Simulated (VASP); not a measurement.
# WS2 in VASP: further runs

WS2 is run at these levels: revPBE, PBE; tasks: single point.

Everything below comes from runs of VASP 6.6.1. Logs are shortened: lines on timing, memory, paths and dates and some standing lists are left out, and cuts for length are marked.

### 1 The cell of the first run

The cell holds a slab with vacuum, 3 atoms: a = 3.210 Å, b = 3.210 Å, c = 29.568 Å, α = 90.00°, β = 90.00°, γ = 120.00°.

### 2 Single point, revPBE

Contents of INCAR:

```
PREC = Accurate
ENCUT = 400
EDIFF = 1E-6
ISMEAR = 0
SIGMA = 0.1
LREAL = F
LASPH = T
NELM = 120
ALGO = Normal
ISIF = 2
LWAVE = F
LCHARG = F
LDIPOL = T
IDIPOL = 3
DIPOL = 0.5 0.5 0.304
GGA = RE
NBANDS = 20
GGA_COMPAT = F
NELMDL = -8
```

Contents of KPOINTS:

```
Automatic mesh
0
Gamma
  18 18 1
```

Contents of POSCAR:

```
WS2
1.0
    3.2101813242      0.0000002647      0.0000000000
   -1.6050908913      2.7800984452      0.0000000000
    0.0000000000      0.0000000000     29.5684931200
W S
1 2
Direct
    0.3333333333      0.6666666667      0.3043780406
    0.6666666667      0.3333333333      0.3576953628
    0.0000000000      0.0000000000      0.2510607184
```

Potentials or basis: VASP PAW PBE potentials, release 64 (W_sv, S).

Started as:

```
$ cat potpaw_PBE.64/W_sv/POTCAR potpaw_PBE.64/S/POTCAR > POTCAR
$ mpirun -np 1 vasp_std > vasp.out
```

OUTCAR:

```text
PREC = Accurate
   ENCUT = 400
   EDIFF = 1E-6
   ISMEAR = 0
   LREAL = F
   LASPH = T
   NELM = 120
   ISIF = 2
   GGA = RE
   NELMDL = -8

 ion  position               nearest neighbor table
   1  0.333  0.667  0.304-   3 2.43   2 2.43   2 2.43   3 2.43   3 2.43   2 2.43
   2  0.667  0.333  0.358-   1 2.43   1 2.43   1 2.43
   3  0.000  0.000  0.251-   1 2.43   1 2.43   1 2.43

  LATTYP: Found a hexagonal cell.
 ALAT       =     3.2101813242
 C/A-ratio  =     9.2108482774

  Lattice vectors:

 A1 = (   3.2101813242,   0.0000002647,   0.0000000000)
 A2 = (  -1.6050908913,   2.7800984452,   0.0000000000)
 A3 = (   0.0000000000,   0.0000000000,  29.5684931200)

Analysis of symmetry for initial positions (statically):
=====================================================================
 Subroutine PRICEL returns:
 Original cell was already a primitive cell.

 Routine SETGRP: Setting up the symmetry group for a
 hexagonal supercell.

 Subroutine GETGRP returns: Found 12 space group operations
 (whereof  6 operations were pure point group operations)
 out of a pool of 24 trial point group operations.

The static configuration has the point symmetry C_3v.
 The point group associated with its full space group is D_3d.

Analysis of symmetry for dynamics (positions and initial velocities):
=====================================================================
 Subroutine PRICEL returns:
 Original cell was already a primitive cell.

 Routine SETGRP: Setting up the symmetry group for a
 hexagonal supercell.

 Subroutine GETGRP returns: Found 12 space group operations
 (whereof  6 operations were pure point group operations)
 out of a pool of 24 trial point group operations.

The dynamic configuration has the point symmetry C_3v.
 The point group associated with its full space group is D_3d.

 Subroutine INISYM returns: Found 12 space group operations
 (whereof  6 operations are pure point group operations),
 and found     1 'primitive' translations

----------------------------------------------------------------------------------------

                                     Primitive cell

  volume of cell :     263.8876

  direct lattice vectors                    reciprocal lattice vectors
     3.210181324  0.000000265  0.000000000     0.311508869  0.179849763  0.000000000
    -1.605090891  2.780098445  0.000000000    -0.000000030  0.359699475  0.000000000
     0.000000000  0.000000000 29.568493120     0.000000000  0.000000000  0.033819782

  length of vectors
     3.210181324  3.210181324 29.568493120     0.359699475  0.359699475  0.033819782

  position of ions in fractional coordinates (direct lattice)
     0.333333333  0.666666667  0.304378041
     0.666666667  0.333333333  0.357695363
     0.000000000  0.000000000  0.251060718

  ion indices of the primitive-cell ions
   primitive index   ion index
                 1           1
                 2           2
                 3           3

----------------------------------------------------------------------------------------

 KPOINTS: Automatic mesh

Automatic generation of k-mesh.
 Grid dimensions read from file:
 generate k-points for:   18   18    1

 Generating k-lattice:

  Cartesian coordinates                     Fractional coordinates (reciprocal lattice)
     0.017306048  0.009991654  0.000000000     0.055555556  0.000000000  0.000000000
    -0.000000002  0.019983304  0.000000000     0.000000000  0.055555556  0.000000000
     0.000000000  0.000000000  0.033819782     0.000000000  0.000000000  1.000000000

  Length of vectors
     0.019983304  0.019983304  0.033819782

  Shift w.r.t. Gamma in fractional coordinates (k-lattice)
     0.000000000  0.000000000  0.000000000

 Subroutine IBZKPT returns following result:
 ===========================================

 Found     37 irreducible k-points:

 Following reciprocal coordinates:
            Coordinates               Weight
  0.000000  0.000000  0.000000      1.000000
  0.055556  0.000000  0.000000      6.000000
  0.111111  0.000000  0.000000      6.000000
  0.166667  0.000000  0.000000      6.000000
  0.222222  0.000000  0.000000      6.000000
  0.277778 -0.000000  0.000000      6.000000
[... 16 lines left out ...]
  0.333333  0.111111  0.000000     12.000000
  0.388889  0.111111  0.000000     12.000000
 [... further k-points ...]
   k-points           NKPTS =     37   k-points in BZ     NKDIM =     37   number of bands    NBANDS=     20
   number of dos      NEDOS =    301   number of ions     NIONS =      3
   total plane-waves  NPLWV = 112896
   dimension x,y,z NGX =    24 NGY =   24 NGZ =  196
   dimension x,y,z NGXF=    48 NGYF=   48 NGZF=  392
   ions per type =               1   2
   NGX,Y,Z   is equivalent  to a cutoff of  12.43, 12.43, 11.02 a.u.
   NGXF,Y,Z  is equivalent  to a cutoff of  24.86, 24.86, 22.04 a.u.
 SYSTEM =  unknown system
   PREC   = accura    normal or accurate (medium, high low for compatibility)
   ISTART =      0    job   : 0-new  1-cont  2-samecut
   ICHARG =      2    charge: 1-file 2-atom 10-const
   ISPIN  =      1    spin polarized calculation?
   LNONCOLLINEAR =      F non collinear calculations
   LSORBIT =      F    spin-orbit coupling
   LASPH  =      T    aspherical Exc in radial PAW
   ENCUT  =  400.0 eV  29.40 Ry    5.42 a.u.   5.23  5.23 48.22*2*pi/ulx,y,z
   NELM   =    120;   NELMIN=  2; NELMDL= -8     # of ELM steps
   EDIFF  = 0.1E-05   stopping-criterion for ELM
   LREAL  =      F    real-space projection
   EDIFFG = 0.1E-04   stopping-criterion for IOM
   NSW    =      0    number of steps for IOM
   IBRION =     -1    ionic relax: 0-MD 1-quasi-New 2-CG
   NFREE  =      0    steps in history (QN), initial steepest desc. (CG)
   ISIF   =      2    stress and relaxation
   ISYM   =      2    0-nonsym 1-usesym 2-fastsym
   POTIM  = 0.5000    time-step for ionic-motion
   TEBEG  =    0.0;   TEEND  =   0.0 temperature during run
   PSTRESS=    0.0 pullay stress
   NELECT =      26.0000    total number of electrons
   NUPDOWN=      -1.0000    fix difference up-down
   EMIN   =  10.00;   EMAX   =-10.00  energy-range for DOS
   EFERMI =   0.00;   METHOD = LEGACY
   ISMEAR =     0;   SIGMA  =   0.10  broadening in eV -4-tet -1-fermi 0-gaus
   EFERMI_NEDOS =   21; number of points for ismear=-14 and -15
   IALGO  =     38    algorithm
   IMIX   =      4    mixing-type and parameters
     AMIX     =   0.40;   BMIX     =  1.00
     AMIX_MAG =   1.60;   BMIX_MAG =  1.00
  volume/ion in A,a.u.               =      87.96       593.60
  Fermi-wavevector in a.u.,A,eV,Ry     =   0.756124  1.428867  7.778768  0.571723
  Thomas-Fermi vector in A             =   1.854174
   LORBIT       =      0    0 simple, 1 ext, 2 COOP (PROOUT), +10 PAW based schemes
   GGA     = RE    functional components
   LHFCALC =     F    Hartree Fock is set to
   AEXX    =    0.0000 exact exchange contribution
   IVDW    =     0    specifies the selected vdW correction
   LEPSILON=     F    determine dielectric tensor
   LRPA    =     F    only Hartree local field effects (RPA)
 non-spin polarized calculation
 Gauss-broadening in eV      SIGMA  =   0.10
  energy-cutoff  :      400.00
  volume of cell :      263.89
 maximum number of plane-waves:      4832
 NGX is ok and might be reduce to    24
   NGX = 11   NGY = 11   NGZ = 97

 dipolmoment           0.000000      0.000000     -0.000003 electrons x Angstroem

 number of electron      26.0000006 magnetization

 dipolmoment           0.000000      0.000000      0.000001 electrons x Angstroem

 Free energy of the ion-electron system (eV)
  ---------------------------------------------------
  ext. energy  EPLUGINS =         0.00000000
  ---------------------------------------------------
  free energy    TOTEN  =       -21.79374196 eV

  energy without entropy =      -21.78967855  energy(sigma->0) =      -21.79171026

 E-fermi :  -2.2182     XC(G=0):  -2.6124

 val. band max:       -2.3846314992   @ k =   0.2778   0.2222   0.0000
 cond. band min:      -2.1838293584   @ k =   0.0556   0.0556   0.0000
 fundamental gap:      0.2008021408
 Fermi energy:        -2.2182148667

 k-point     1 :       0.0000    0.0000    0.0000
  band No.  band energies     occupation
      1     -77.2579      2.00000
      2     -41.3987      2.00000
      3     -41.3987      2.00000
      4     -41.3576      2.00000
      5     -17.6450      2.00000
      6     -16.1706      2.00000
[... 12 lines left out ...]
     19       2.0608      0.00000
     20       2.5783      0.00000

 k-point     2 :       0.0556    0.0000    0.0000
  band No.  band energies     occupation
      1     -77.2575      2.00000
      2     -41.4079      2.00000
      3     -41.4009      2.00000
      4     -41.3559      2.00000
      5     -17.5927      2.00000
      6     -16.1569      2.00000
[... 12 lines left out ...]
     19       2.1340      0.00000
     20       2.6415      0.00000

 k-point     3 :       0.1111    0.0000    0.0000
  band No.  band energies     occupation
      1     -77.2562      2.00000
      2     -41.4344      2.00000
      3     -41.4071      2.00000
      4     -41.3512      2.00000
      5     -17.4393      2.00000
      6     -16.1171      2.00000
[... 12 lines left out ...]
     19       2.3435      0.00000
     20       2.8277      0.00000

 k-point     4 :       0.1667    0.0000    0.0000
  band No.  band energies     occupation
      1     -77.2542      2.00000
      2     -41.4747      2.00000
      3     -41.4166      2.00000
      4     -41.3439      2.00000
      5     -17.1950      2.00000
      6     -16.0539      2.00000
[... 429 lines left out ...]
 k-point    23 :       0.3333    0.1111    0.0000
  band No.  band energies     occupation
      1     -77.2444      2.00000
      2     -41.6561      2.00000
      3     -41.4816      2.00000
      4     -41.3071      2.00000
      5     -15.8977      2.00000
      6     -15.4568      2.00000
[... 12 lines left out ...]
     19       3.9079      0.00000
     20       4.8868      0.00000

 k-point    24 :       0.3889    0.1111    0.0000
  band No.  band energies     occupation
      1     -77.2432      2.00000
      2     -41.6780      2.00000
      3     -41.4893      2.00000
      4     -41.3026      2.00000
      5     -15.8214      2.00000
      6     -15.2264      2.00000
[... 12 lines left out ...]
     19       3.5960      0.00000
     20       5.4587      0.00000

 [... further k-points ...]

------------------------ aborting loop because EDIFF is reached ----------------------------------------

 vacuum level on the upper side and lower side of the slab       (xc-potential included)        -0.006        -0.006

  FORCE on cell =-STRESS in cart. coord.  units (eV):
  Direction    XX          YY          ZZ          XY          YZ          ZX
  --------------------------------------------------------------------------------------
  -------------------------------------------------------------------------------------
  Total        0.6517193      0.6517193      0.3571985      0.0000000      0.0000000      0.0000000
  in kB        3.9568741      3.9568741      2.1687088      0.0000000      0.0000000      0.0000000
  external PRESSURE =       3.3608190 kB  Pullay stress =       0.0000000 kB

 VOLUME and BASIS-vectors are now :
 -----------------------------------------------------------------------------
  energy-cutoff  :      400.00
  volume of cell :      263.89
      direct lattice vectors                 reciprocal lattice vectors
     3.210181324  0.000000265  0.000000000     0.311508869  0.179849763  0.000000000
    -1.605090891  2.780098445  0.000000000    -0.000000030  0.359699475  0.000000000
     0.000000000  0.000000000 29.568493120     0.000000000  0.000000000  0.033819782

 POSITION                                       TOTAL-FORCE (eV/Angst)
 -----------------------------------------------------------------------------------
     -0.00000      1.85340      9.00000        -0.000000      0.000000      0.000000
      1.60509      0.92670     10.57651         0.000000      0.000000      0.122157
      0.00000      0.00000      7.42349         0.000000     -0.000000     -0.122157
 -----------------------------------------------------------------------------------
    total drift:                                0.000000      0.000000     -0.000032

  FREE ENERGIE OF THE ION-ELECTRON SYSTEM (eV)
  ---------------------------------------------------
  free  energy   TOTEN  =       -21.7937419630 eV

  energy  without entropy=      -21.7896785516  energy(sigma->0) =      -21.79171026

 vacuum level on the upper side and lower side of the slab         2.526         2.526
```

It took 3 min on 1 thread of Intel Xeon (Emerald Rapids), shared host; peak memory 0.39 GiB.

Results:

```
Free energy            : -21.7937 eV
Largest force          : 0.122 eV/Å
Band gap on the k mesh : zero (bands 13 and 14 overlap by 1.26 eV)
```

Forces on the atoms (eV/Å):
```
W    0.000  0.000  0.000
S    0.000  0.000  0.122
S    0.000  0.000 -0.122
```

Caveat: the PAW data sets were made with another functional, which shifts forces and pressure a little; spin-orbit coupling is left out, which moves the levels of the heavy elements.

### 3 Single point, PBE

Contents of INCAR:

```
SYSTEM = WS2
ALGO = Normal ; DIPOL = 0.5 0.5 0.304
EDIFF = 1E-6 ; ENCUT = 400
GGA = PE ; GGA_COMPAT = .False.
IDIPOL = 3 ; ISIF = 2
ISMEAR = 0 ; LASPH = .True.
LCHARG = .False. ; LDIPOL = .True.
LREAL = .False. ; LWAVE = .False.
NBANDS = 20 ; NELM = 120
NELMDL = -8 ; PREC = Accurate
SIGMA = 0.1
```

Contents of KPOINTS:

```
k-points
0
Gamma
  12 12 1
  0 0 0
```

Contents of POSCAR:

```
WS2
1.0
    3.2096520944      0.0000002646      0.0000000000
   -1.6048262764      2.7796401187      0.0000000000
    0.0000000000      0.0000000000     29.5684931200
W S
1 2
Direct
    0.3333333333      0.6666666667      0.3043780406
    0.6666666667      0.3333333333      0.3577401755
    0.0000000000      0.0000000000      0.2510159057
```

Potentials or basis: VASP PAW PBE potentials, release 64 (W_sv, S).

Started as:

```
$ cat potpaw_PBE.64/W_sv/POTCAR potpaw_PBE.64/S/POTCAR > POTCAR
$ mpirun -np 1 vasp_std > vasp.out
```

It took 2.2 min on 1 thread of Intel Xeon (Emerald Rapids), shared host; peak memory 0.35 GiB.

Results (log left out):

| Property | Result |
| --- | --- |
| Free energy | -22.7784 eV |
| Band gap on the k mesh | zero (bands 13 and 14 overlap by 1.23 eV) |

Forces in eV/Å, atoms in the order of the input:
```
W    0.000  0.000  0.000
S    0.000  0.000  0.002
S    0.000  0.000 -0.002
```

Levels at points of the mesh, in eV from the Fermi level:
| k point | band 9 | band 10 | band 11 | band 12 | band 13 | band 14 | band 15 | band 16 | band 17 | band 18 |
| --- | --- | --- | --- | --- | --- | --- | --- | --- | --- | --- |
| (0.00, 0.00, 0.00) | -4.16 | -3.22 | -0.86 | -0.80 | -0.80 | -0.56 | -0.56 | 3.38 | 3.38 | 4.26 |
| (0.50, 0.00, 0.00) | -5.12 | -4.29 | -3.21 | -2.18 | -1.96 | 1.59 | 2.28 | 3.77 | 4.07 | 4.60 |

Caveat: spin-orbit coupling is left out, which moves the levels of the heavy elements.

The gap in the log of VASP goes by the Fermi energy; the results here count the filled bands.